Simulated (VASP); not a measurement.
# TiAsS3 (Pm-3m) in VASP: a series of runs, part 2 of 2

VASP 6.6.1. The steps go on from the part before.

### 3 Relaxation of cell and atoms, PBE, collinear spin

This run uses another cell than the first one, of 18.81 Å³/atom.

INCAR reads:

```
SYSTEM = TiAsS3
ALGO     = Normal         ! electronic algorithm
EDIFF    = 1E-7           ! SCF threshold, eV
EDIFFG   = -0.08          ! ionic threshold
ENCUT    = 500            ! plane-wave cutoff, eV
GGA      = PE             ! functional
GGA_COMPAT= .FALSE.      
IBRION   = 2              ! ionic algorithm
ISIF     = 3              ! what is computed and relaxed
ISMEAR   = 0              ! smearing method
ISPIN    = 2              ! spin polarisation
LASPH    = .TRUE.         ! aspherical terms in the spheres
LCHARG   = .FALSE.        ! write CHGCAR
LMAXMIX  = 4              ! l up to which the mixer works
LORBIT   = 11             ! projections on sites
LREAL    = .FALSE.        ! projectors in reciprocal space
LWAVE    = .FALSE.        ! write WAVECAR
MAGMOM   = 1 0 0 0 0      ! initial moments
NELM     = 200            ! most SCF steps
NELMIN   = 4            
NSW      = 36             ! ionic steps
PREC     = Accurate       ! precision mode
SIGMA    = 0.15           ! smearing width, eV
```

KPOINTS reads:

```
k-points
0
G
  3 3 3
  0 0 0
```

POSCAR reads:

```
TiAsS3
1.0
    4.5474799000      0.0000000000      0.0000000000
    0.0000000000      4.5474799000      0.0000000000
    0.0000000000      0.0000000000      4.5474799000
Ti As S
1 1 3
Direct
    0.5000000000      0.5000000000      0.5000000000
    0.0000000000      0.0000000000      0.0000000000
    0.5000000000      0.0000000000      0.0000000000
    0.0000000000      0.5000000000      0.0000000000
    0.0000000000      0.0000000000      0.5000000000
```

Potentials or basis: VASP PAW PBE potentials, release 64 (Ti_sv, As, S).

The run is started by

```sh
$ cat potpaw_PBE.64/Ti_sv/POTCAR potpaw_PBE.64/As/POTCAR potpaw_PBE.64/S/POTCAR > POTCAR
$ mpirun -np 1 vasp_std > vasp.out
```

OUTCAR:

```text
SYSTEM = TiAsS3
   EDIFF = 1E-7
   EDIFFG = -0.08
   ENCUT = 500
   GGA = PE
   IBRION = 2
   ISIF = 3
   ISMEAR = 0
   ISPIN = 2
   LASPH = .TRUE.
   LORBIT = 11
   LREAL = .FALSE.
   NELM = 200
   NELMIN = 4
   NSW = 36
   PREC = Accurate

 ion  position               nearest neighbor table
   1  0.500  0.500  0.500-
   2  0.000  0.000  0.000-   3 2.27   4 2.27   5 2.27   5 2.27   4 2.27   3 2.27
   3  0.500  0.000  0.000-   2 2.27   2 2.27
   4  0.000  0.500  0.000-   2 2.27   2 2.27
   5  0.000  0.000  0.500-   2 2.27   2 2.27

  LATTYP: Found a simple cubic cell.
 ALAT       =     4.5474799000

  Lattice vectors:

 A1 = (   4.5474799000,   0.0000000000,   0.0000000000)
 A2 = (   0.0000000000,   4.5474799000,   0.0000000000)
 A3 = (   0.0000000000,   0.0000000000,   4.5474799000)

Analysis of symmetry for initial positions (statically):
=====================================================================
 Subroutine PRICEL returns:
 Original cell was already a primitive cell.

 Routine SETGRP: Setting up the symmetry group for a
 simple cubic supercell.

 Subroutine GETGRP returns: Found 48 space group operations
 (whereof 48 operations were pure point group operations)
 out of a pool of 48 trial point group operations.

[... 166 lines left out ...]

 val. band max:        6.0721675440   @ k =   0.3333   0.3333   0.3333
 cond. band min:       6.1359142543   @ k =   0.3333   0.3333   0.0000
 fundamental gap:      0.0637467103
 Fermi energy:         6.1053707224

 spin component 1

 k-point     1 :       0.0000    0.0000    0.0000
  band No.  band energies     occupation
      1     -52.4013      1.00000
      2     -28.6238      1.00000
      3     -28.6238      1.00000
      4     -28.6238      1.00000
      5     -10.2844      1.00000
      6      -5.5566      1.00000
[... 269 lines left out ...]
--------------------------------------- Ionic step        3  -------------------------------------------

 number of electron      34.9999997 magnetization       1.0008764

 Free energy of the ion-electron system (eV)
  ---------------------------------------------------
  ext. energy  EPLUGINS =         0.00000000
  ---------------------------------------------------
  free energy    TOTEN  =       -23.74404396 eV

  energy without entropy =      -23.68129953  energy(sigma->0) =      -23.71267175

 E-fermi :   5.1016     XC(G=0):  -9.8826

 val. band max:        5.0880324496   @ k =   0.3333   0.3333   0.3333
 cond. band min:       5.1149672587   @ k =   0.0000   0.0000   0.0000
 fundamental gap:      0.0269348090
 Fermi energy:         5.1015888602

 spin component 1

 k-point     1 :       0.0000    0.0000    0.0000
  band No.  band energies     occupation
      1     -53.3926      1.00000
      2     -29.6211      1.00000
      3     -29.6211      1.00000
      4     -29.6211      1.00000
      5     -10.4760      1.00000
      6      -6.3349      1.00000
[... 224 lines left out ...]
  FREE ENERGIE OF THE ION-ELECTRON SYSTEM (eV)
  ---------------------------------------------------
  free  energy   TOTEN  =       -23.7440439587 eV

  energy  without entropy=      -23.6812995316  energy(sigma->0) =      -23.71267175

 reached required accuracy - stopping structural energy minimisation

 total charge

# of ion       s       p       d       tot
------------------------------------------
    1        2.079   5.976   1.787   9.842
    2        1.328   1.296   0.147   2.770
    3        1.368   2.298   0.000   3.666
    4        1.368   2.298   0.000   3.666
    5        1.368   2.298   0.000   3.666
--------------------------------------------------
tot          7.509  14.167   1.934  23.610

 magnetization (x)

# of ion       s       p       d       tot
------------------------------------------
    1        0.016   0.008   1.391   1.415
    2       -0.005   0.002   0.000  -0.002
    3       -0.006  -0.159   0.000  -0.165
    4       -0.006  -0.159   0.000  -0.165
    5       -0.006  -0.159   0.000  -0.165
--------------------------------------------------
tot         -0.005  -0.467   1.391   0.919
```

OSZICAR:

```text
N       E                     dE             d eps       ncg     rms          rms(c)
DAV:   1     0.310321522817E+03    0.31032E+03   -0.16155E+04   352   0.152E+03
DAV:   2     0.131187344041E+02   -0.29720E+03   -0.29045E+03   386   0.389E+02
[... 55 lines left out ...]
DAV:   9    -0.237440261223E+02   -0.80355E-04   -0.12542E-04   566   0.544E-02    0.389E-02
DAV:  10    -0.237440413700E+02   -0.15248E-04   -0.28857E-05   478   0.282E-02    0.347E-02
DAV:  11    -0.237440425694E+02   -0.11994E-05   -0.14964E-05   458   0.213E-02    0.747E-03
DAV:  12    -0.237440434268E+02   -0.85733E-06   -0.10908E-06   466   0.768E-03    0.424E-03
DAV:  13    -0.237440439020E+02   -0.47522E-06   -0.41951E-07   328   0.339E-03    0.217E-03
DAV:  14    -0.237440439587E+02   -0.56687E-07   -0.17700E-07   206   0.263E-03
   3 F= -.23744044E+02 E0= -.23712672E+02  d E =-.175943E+00  mag=     1.0010
```

CONTCAR:

```text
TiAsS3
   1.00000000000000
     4.6843753394063929   -0.0000000000000000    0.0000000000000000
    -0.0000000000000000    4.6843753394063929   -0.0000000000000000
     0.0000000000000000   -0.0000000000000000    4.6843753394063929
  Ti              As              S
     1     1     3
Direct
     0.5000000000000000    0.5000000000000000    0.5000000000000000
     0.0000000000000000    0.0000000000000000    0.0000000000000000
     0.5000000000000000    0.0000000000000000    0.0000000000000000
     0.0000000000000000    0.5000000000000000    0.0000000000000000
     0.0000000000000000    0.0000000000000000    0.5000000000000000

  0.00000000E+00  0.00000000E+00  0.00000000E+00
  0.00000000E+00  0.00000000E+00  0.00000000E+00
  0.00000000E+00  0.00000000E+00  0.00000000E+00
  0.00000000E+00  0.00000000E+00  0.00000000E+00
  0.00000000E+00  0.00000000E+00  0.00000000E+00
```

Wall time 2.5 min (1 thread of Intel Xeon 8481C, shared host); peak memory 0.24 GiB.

Results:

```
Free energy                                           : -23.7440 eV
Relaxed volume                                        : 20.56 Å³/atom
Relaxed cell                                          : a = 4.684 Å, b = 4.684 Å, c = 4.684 Å, α = 90.00°, β = 90.00°, γ = 90.00°
Space group after relaxing (to 0.1 Å)                 : Pm-3m (No. 221)
Energy gained by relaxing                             : 35.2 meV/atom
Ionic steps                                           : 3
Pressure after relaxing                               : 0.0 GPa
Band gap on the k mesh                                : zero (filled and empty bands overlap)
Net moment                                            : 1.00 μB per cell
Site moments                                          : Ti +1.42; As -0.00; S -0.17 μB
Valence electrons inside the program's atomic spheres : Ti 9.84; As 2.77; S 3.67
```

The path:
```tsv
step	energy change (eV)	largest force (eV/Å)	pressure (GPa)	volume (Å³)
1	0.0000	0.0000	6.95	94.04
2	-0.1620	0.0000	-1.61	105.59
3	-0.1759	0.0000	0.04	102.79
```

Final structure:
```cif
data_structure
_symmetry_space_group_name_H-M 'P 1'
_symmetry_Int_Tables_number 1
_cell_length_a 4.6844
_cell_length_b 4.6844
_cell_length_c 4.6844
_cell_angle_alpha 90.000
_cell_angle_beta 90.000
_cell_angle_gamma 90.000
_cell_volume 102.79
loop_
_atom_site_label
_atom_site_type_symbol
_atom_site_fract_x
_atom_site_fract_y
_atom_site_fract_z
_atom_site_occupancy
Ti1 Ti 0.50000 0.50000 0.50000 1
As1 As 0.00000 0.00000 0.00000 1
S1 S 0.50000 0.00000 0.00000 1
S2 S 0.00000 0.50000 0.00000 1
S3 S 0.00000 0.00000 0.50000 1
```

Levels at points of the mesh, in eV from the Fermi level:
Spin up:
```tsv
k point	band 14	band 15	band 16	band 17	band 18	band 19	band 20	band 21	band 22
(0.00, 0.00, 0.00)	-1.08	-1.06	-1.06	-1.06	-0.46	-0.46	0.01	0.01	0.01
```
Spin down:
```csv
k point,band 15,band 16,band 17,band 18,band 19,band 20
"(0.00, 0.00, 0.00)",-1.26,-1.26,-1.26,0.97,0.97,0.97
```

Caveat: the k points lie up to 0.45 Å⁻¹ apart in the final cell; the highest band is partly filled, so the run has too few bands.

### 4 Relaxation of cell and atoms, PBE, collinear spin

This run uses another cell than the first one, of 19.48 Å³/atom.

INCAR reads:

```
PREC = Accurate ; ENCUT = 500
EDIFF = 1E-7 ; ISMEAR = 0
SIGMA = 0.15 ; LREAL = False
LASPH = True ; NELM = 200
ALGO = Normal ; ISIF = 3
LWAVE = False ; LCHARG = False
ISPIN = 2 ; MAGMOM = 1 0 0 0 0
LORBIT = 11 ; LMAXMIX = 4
GGA = PE ; IBRION = 2
NSW = 36 ; EDIFFG = -0.08
GGA_COMPAT = False ; NELMIN = 4
```

KPOINTS reads:

```
regular mesh
0
Gamma
  3 3 3
```

POSCAR reads:

```
TiAsS3
1.0
    4.6006546200      0.0000000000      0.0000000000
    0.0000000000      4.6006546200      0.0000000000
    0.0000000000      0.0000000000      4.6006546200
Ti As S
1 1 3
Direct
    0.0000000000      0.0000000000      0.0000000000
    0.5000000000      0.5000000000      0.5000000000
    0.5000000000      0.0000000000      0.0000000000
    0.0000000000      0.0000000000      0.5000000000
    0.0000000000      0.5000000000      0.0000000000
```

Potentials or basis: VASP PAW PBE potentials, release 64 (Ti_sv, As, S).

The run is started by

```sh
$ cat potpaw_PBE.64/Ti_sv/POTCAR potpaw_PBE.64/As/POTCAR potpaw_PBE.64/S/POTCAR > POTCAR
$ mpirun -np 1 vasp_std > vasp.out
```

OUTCAR:

```text
PREC = Accurate
   ENCUT = 500
   EDIFF = 1E-7
   ISMEAR = 0
   LREAL = False
   LASPH = True
   NELM = 200
   ISIF = 3
   ISPIN = 2
   LORBIT = 11
   GGA = PE
   IBRION = 2
   NSW = 36
   EDIFFG = -0.08
   NELMIN = 4

 ion  position               nearest neighbor table
   1  0.000  0.000  0.000-   3 2.30   4 2.30   5 2.30   4 2.30   5 2.30   3 2.30
   2  0.500  0.500  0.500-
   3  0.500  0.000  0.000-   1 2.30   1 2.30
   4  0.000  0.000  0.500-   1 2.30   1 2.30
   5  0.000  0.500  0.000-   1 2.30   1 2.30

  LATTYP: Found a simple cubic cell.
 ALAT       =     4.6006546200

  Lattice vectors:

 A1 = (   4.6006546200,   0.0000000000,   0.0000000000)
 A2 = (   0.0000000000,   4.6006546200,   0.0000000000)
 A3 = (   0.0000000000,   0.0000000000,   4.6006546200)

Analysis of symmetry for initial positions (statically):
=====================================================================
 Subroutine PRICEL returns:
 Original cell was already a primitive cell.

 Routine SETGRP: Setting up the symmetry group for a
 simple cubic supercell.

 Subroutine GETGRP returns: Found 48 space group operations
 (whereof 48 operations were pure point group operations)
 out of a pool of 48 trial point group operations.

The static configuration has the point symmetry O_h .

Analysis of symmetry for dynamics (positions and initial velocities):
[... 164 lines left out ...]
 E-fermi :   5.2271     XC(G=0): -10.1918

 val. band max:        5.1813806686   @ k =   0.3333   0.3333   0.0000
 cond. band min:       5.2381829432   @ k =   0.3333   0.3333   0.3333
 fundamental gap:      0.0568022746
 Fermi energy:         5.2270683759

 spin component 1

 k-point     1 :       0.0000    0.0000    0.0000
  band No.  band energies     occupation
      1     -52.0041      1.00000
      2     -28.2998      1.00000
      3     -28.2998      1.00000
      4     -28.2998      1.00000
      5      -8.7545      1.00000
      6      -6.5673      1.00000
[... 273 lines left out ...]
 number of electron      34.9999999 magnetization       0.0001375

 number of electron      34.9999999 magnetization      -0.0001482

 Free energy of the ion-electron system (eV)
  ---------------------------------------------------
  ext. energy  EPLUGINS =         0.00000000
  ---------------------------------------------------
  free energy    TOTEN  =       -24.85488027 eV

  energy without entropy =      -24.75521200  energy(sigma->0) =      -24.80504614

 E-fermi :   4.5395     XC(G=0):  -9.8914

 val. band max:        4.5318907150   @ k =   0.3333   0.3333   0.3333
 cond. band min:       4.6176698694   @ k =   0.0000   0.0000   0.0000
 fundamental gap:      0.0857791544
 Fermi energy:         4.5395153394

 spin component 1

 k-point     1 :       0.0000    0.0000    0.0000
  band No.  band energies     occupation
      1     -52.9416      1.00000
      2     -29.2007      1.00000
      3     -29.2007      1.00000
      4     -29.2007      1.00000
      5      -9.0673      1.00000
      6      -7.1189      1.00000
[... 224 lines left out ...]
  FREE ENERGIE OF THE ION-ELECTRON SYSTEM (eV)
  ---------------------------------------------------
  free  energy   TOTEN  =       -24.8548802737 eV

  energy  without entropy=      -24.7552119967  energy(sigma->0) =      -24.80504614

 reached required accuracy - stopping structural energy minimisation

 total charge

# of ion       s       p       d       tot
------------------------------------------
    1        2.192   6.217   1.847  10.256
    2        1.370   1.019   0.015   2.405
    3        1.361   2.340   0.000   3.701
    4        1.361   2.340   0.000   3.701
    5        1.361   2.340   0.000   3.701
--------------------------------------------------
tot          7.647  14.256   1.862  23.765

 magnetization (x)

# of ion       s       p       d       tot
------------------------------------------
    1        0.000  -0.000  -0.000  -0.000
    2        0.000   0.000   0.000   0.000
    3        0.000   0.000   0.000   0.000
    4        0.000   0.000   0.000   0.000
    5        0.000   0.000   0.000   0.000
--------------------------------------------------
tot          0.000   0.000  -0.000  -0.000
```

OSZICAR:

```text
N       E                     dE             d eps       ncg     rms          rms(c)
DAV:   1     0.283575887550E+03    0.28358E+03   -0.15888E+04   352   0.147E+03
[... 87 lines left out ...]
DAV:  40    -0.248548739771E+02   -0.17820E-05   -0.25035E-06   478   0.963E-03    0.108E-02
DAV:  41    -0.248548785377E+02   -0.45606E-05   -0.15189E-05   468   0.195E-02    0.121E-02
DAV:  42    -0.248548795506E+02   -0.10129E-05   -0.44991E-06   550   0.103E-02    0.105E-02
DAV:  43    -0.248548802642E+02   -0.71367E-06   -0.60197E-06   468   0.118E-02    0.810E-03
DAV:  44    -0.248548803220E+02   -0.57792E-07   -0.46767E-06   556   0.103E-02    0.480E-03
DAV:  45    -0.248548802955E+02    0.26502E-07   -0.33909E-06   476   0.876E-03    0.200E-03
DAV:  46    -0.248548802737E+02    0.21870E-07   -0.41830E-07   326   0.332E-03
   3 F= -.24854880E+02 E0= -.24805046E+02  d E =-.117142E+00  mag=    -0.0001
```

CONTCAR:

```text
TiAsS3
   1.00000000000000
     4.7031334182045192    0.0000000000000000   -0.0000000000000000
    -0.0000000000000000    4.7031334182045192   -0.0000000000000000
     0.0000000000000000    0.0000000000000000    4.7031334182045192
  Ti              As              S
     1     1     3
Direct
     0.0000000000000000    0.0000000000000000    0.0000000000000000
     0.5000000000000000    0.5000000000000000    0.5000000000000000
     0.5000000000000000    0.0000000000000000    0.0000000000000000
     0.0000000000000000    0.0000000000000000    0.5000000000000000
     0.0000000000000000    0.5000000000000000    0.0000000000000000

  0.00000000E+00  0.00000000E+00  0.00000000E+00
  0.00000000E+00  0.00000000E+00  0.00000000E+00
  0.00000000E+00  0.00000000E+00  0.00000000E+00
  0.00000000E+00  0.00000000E+00  0.00000000E+00
  0.00000000E+00  0.00000000E+00  0.00000000E+00
```

It took 4.1 min on 1 thread of Intel Xeon 8481C, shared host; peak memory 0.24 GiB.

Results:

| Property | Result |
| --- | --- |
| Free energy | -24.8549 eV |
| Relaxed volume | 20.81 Å³/atom |
| Relaxed cell | a = 4.703 Å, b = 4.703 Å, c = 4.703 Å, α = 90.00°, β = 90.00°, γ = 90.00° |
| Space group after relaxing (to 0.1 Å) | Pm-3m (No. 221) |
| Energy gained by relaxing | 23.4 meV/atom |
| Ionic steps | 3 |
| Pressure after relaxing | 0.1 GPa |
| Net moment | 0.00 μB per cell |
| Valence electrons inside the program's atomic spheres | Ti 10.26; As 2.40; S 3.70 |

The path:
```
step  energy change (eV)  largest force (eV/Å)  pressure (GPa)  volume (Å³)
   1              0.0000                0.0000            5.90        97.38
   2             -0.0842                0.0000           -2.47       107.83
   3             -0.1171                0.0000            0.07       104.03
```

Final structure:
```
CELL_PARAMETERS angstrom
4.70313 0.00000 0.00000
0.00000 4.70313 0.00000
0.00000 0.00000 4.70313
ATOMIC_POSITIONS crystal
Ti 0.00000 0.00000 0.00000
As 0.50000 0.50000 0.50000
S 0.50000 0.00000 0.00000
S 0.00000 0.00000 0.50000
S 0.00000 0.50000 0.00000
```

Caveat: the k points lie up to 0.45 Å⁻¹ apart in the final cell.

### 5 Summary

| task | cell | gap on the mesh (eV) | pressure (GPa) | moment (μB) | relaxed volume (Å³/atom) |
| --- | --- | --- | --- | --- | --- |
| single point | a = 4.715 Å, 5 atoms, atomic positions A | none | -0.5 | 0.00 | - |
| relaxation of cell and atoms | relaxed from a = 4.547 Å, 5 atoms, atomic positions B | none | 0.0 | 1.00 | 20.56 |
| relaxation of cell and atoms | relaxed from a = 4.601 Å, 5 atoms, atomic positions A | none | 0.1 | 0.00 | 20.81 |

Alike in all rows: level PBE; potentials or basis VASP PAW PBE potentials, release 64 (Ti_sv, As, S); spin collinear; k mesh 3 × 3 × 3; cutoff (eV) 500; smearing gaussian 0.15 eV.

Caveats: all runs use coarse meshes; the highest band is partly filled, so the run has too few bands (at least some runs).

Absolute energies hang on the potentials; compare differences alone.

The gap in the log of VASP goes by the Fermi energy; the results here count the filled bands.